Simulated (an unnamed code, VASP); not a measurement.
# Two plane-wave programs on Mg

File POSCAR:

```
Mg
1.0
    1.5640318474      0.9029942081      2.6850413081
   -1.5640318474      0.9029942081      2.6850413081
    0.0000000000     -1.8059884162      2.6850413081
Mg
1
Direct
    0.5000000000      0.5000000000      0.5000000000
```

File INCAR.step1:

```
SYSTEM = Mg
ALGO     = Normal         ! electronic algorithm
EDIFF    = 1E-4           ! SCF threshold, eV
ENCUT    = 600            ! plane-wave cutoff, eV
GGA      = PE             ! functional
ISMEAR   = 0              ! smearing method
LASPH    = .True.         ! aspherical terms in the spheres
LCHARG   = .False.        ! write CHGCAR
LREAL    = .False.        ! projectors in reciprocal space
LWAVE    = .True.         ! write WAVECAR
NELM     = 80             ! most SCF steps
PREC     = Accurate       ! precision mode
SIGMA    = 0.1            ! smearing width, eV
```

File INCAR.step2:

```
SYSTEM = Mg
ALGO     = Normal         ! electronic algorithm
EDIFF    = 1E-6           ! SCF threshold, eV
EDIFFG   = -0.01          ! ionic threshold
ENCUT    = 600            ! plane-wave cutoff, eV
IBRION   = 2              ! ionic algorithm
ISIF     = 3              ! what is computed and relaxed
ISMEAR   = 0              ! smearing method
ISTART   = 1            
LASPH    = .True.         ! aspherical terms in the spheres
LCHARG   = .False.        ! write CHGCAR
LMIXTAU  = .True.       
LREAL    = .False.        ! projectors in reciprocal space
LWAVE    = .False.        ! write WAVECAR
METAGGA  = R2SCAN         ! meta-GGA
NELM     = 80             ! most SCF steps
NSW      = 100            ! ionic steps
PREC     = Accurate       ! precision mode
SIGMA    = 0.1            ! smearing width, eV
```

File KPOINTS:

```
k-points
0
Gamma
  21 21 21
  0 0 0
```

Input for the unnamed code:

```yaml
crystal:
  lattice:
    - [1.5640318474, 0.9029942081, 2.6850413081]
    - [-1.5640318474, 0.9029942081, 2.6850413081]
    - [0.0, -1.8059884162, 2.6850413081]
  atoms:
    - { symbol: Mg, position: [0.5, 0.5, 0.5] }
basis:
  ecutwfc: 500
kpoints:
  mp_grid: { grid: [21, 21, 21] }
hamiltonian:
  xc: r2scan
scf:
  occupations: { method: gaussian, width: 0.1 }
output:
  forces: true
  stress: true
  eigenvalues: true
relax:
  adjacent_minimum: "off"
  f_tol: 0.01
  max_steps: 80
  cell: { stress_tol: 0.05 }
```

Alike in both runs: task relaxation of cell and atoms; functional r2SCAN; k mesh 21 × 21 × 21; occupations gaussian, width 0.1 eV; no spin polarisation.

|  | VASP | unnamed code |
| --- | --- | --- |
| version | VASP 6.6.1 | unnamed code |
| potentials or method | VASP PAW PBE potentials, release 64 (Mg) | scalar-relativistic, plane waves, PAW |
| plane-wave cutoff (eV) | 600 | 500 |
| valence electrons in the cell | 2 | 10 |

|  | VASP | unnamed code | unnamed code less VASP |
| --- | --- | --- | --- |
| gap on the k mesh at the Fermi level, each at its own relaxed structure (eV) | none | none | - |
| relaxed volume (Å³/atom) | 22.58 | 22.73 | +0.153 |
| relaxed length of the cell vector where the two differ most in proportion (Å) | 3.174 | 3.179 | +0.0055 |

VASP's potentials were made for PBE, not for r2SCAN. A gap of «none» marks a metal or a gap that the smearing closes. VASP's potentials hold 2 valence electrons a cell and the unnamed code's 10, so a difference there can come from the potentials and not from the codes.
